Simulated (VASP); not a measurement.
A run of VASP 6.6.1 is set up as follows.

INCAR

```
PREC = Accurate ; ENCUT = 520
EDIFF = 1E-6 ; ISMEAR = -1
SIGMA = 0.05 ; LREAL = Auto
LASPH = True ; NELM = 120
ALGO = Normal ; ISIF = 2
LWAVE = False ; LCHARG = False
GGA = PS ; NBANDS = 156
NELECT = 262.0 ; ISYM = -1
GGA_COMPAT = False
```

File KPOINTS:

```
explicit points
1
Reciprocal
  0.25000000   0.25000000   0.25000000 1
```

Contents of POSCAR:

```
K8Mg8NF24
1.0
    7.9825440000      0.0000000000      0.0000000000
    0.0000000000      7.9825440000      0.0000000000
    0.0000000000      0.0000000000      7.9825440000
K Mg F N
8 8 24 1
Direct
    0.9932370000      0.9996580000      0.0111070000
    0.0069550000      0.9996350000      0.5120210000
    0.9850980000      0.4996950000      0.0141390000
    0.0069180000      0.4995840000      0.5046060000
    0.4959260000      0.9996690000      0.0129290000
    0.4946130000      0.9995350000      0.5094290000
    0.5483390000      0.4994880000      0.0026000000
    0.4879700000      0.4995020000      0.4996340000
    0.2462330000      0.2472090000      0.2600840000
    0.2501330000      0.2484780000      0.7652900000
    0.2461960000      0.7518880000      0.2600660000
    0.2501170000      0.7508900000      0.7652900000
    0.7482790000      0.2454880000      0.2618640000
    0.7509550000      0.2484830000      0.7565190000
    0.7482720000      0.7536540000      0.2618490000
    0.7509340000      0.7507480000      0.7565170000
    0.2401170000      0.2041860000      0.0077460000
    0.2525320000      0.2451490000      0.5175080000
    0.2401120000      0.7955000000      0.0077070000
    0.2525480000      0.7542160000      0.5175050000
    0.7556280000      0.2481260000      0.0080810000
    0.7442030000      0.2490810000      0.5102560000
    0.7556040000      0.7510440000      0.0080600000
    0.7442290000      0.7500950000      0.5102410000
    0.9907840000      0.2205300000      0.2644960000
    0.9983370000      0.2473760000      0.7575180000
    0.9908530000      0.7786450000      0.2644860000
    0.9983320000      0.7519280000      0.7574630000
    0.5030750000      0.2476320000      0.2524990000
    0.5024300000      0.2540390000      0.7669500000
    0.5030190000      0.7514830000      0.2525450000
    0.5023730000      0.7452620000      0.7669860000
    0.2592120000      0.9996130000      0.2794830000
    0.2555490000      0.9997100000      0.7451880000
    0.2730580000      0.5001660000      0.0791160000
    0.2464040000      0.4996560000      0.7560810000
    0.7338780000      0.9995420000      0.2599910000
    0.7471430000      0.9996150000      0.7578230000
    0.7564780000      0.4995890000      0.2612960000
    0.7570470000      0.4996240000      0.7546260000
    0.2270700000      0.4994930000      0.2696000000
```

Potentials or basis: VASP PAW PBE potentials, release 64 (K_sv, Mg, F, N).

The run is started by

```bash
$ cat potpaw_PBE.64/K_sv/POTCAR potpaw_PBE.64/Mg/POTCAR potpaw_PBE.64/F/POTCAR potpaw_PBE.64/N/POTCAR > POTCAR
$ mpirun -np 1 vasp_std > vasp.out
```

(1) What does it give for the largest force?

## Answers

(1) 0.096 eV/Å.

Caveat: the cell carries a net charge on a neutralising background, which shifts energy and pressure; the PAW data sets were made with another functional, which shifts forces and pressure a little.

The PBEsol single point behind this (41 atoms in its input) took 91 s on one MPI rank of Intel Xeon 6975P-C (Granite Rapids). The host was shared, so the time is rough.
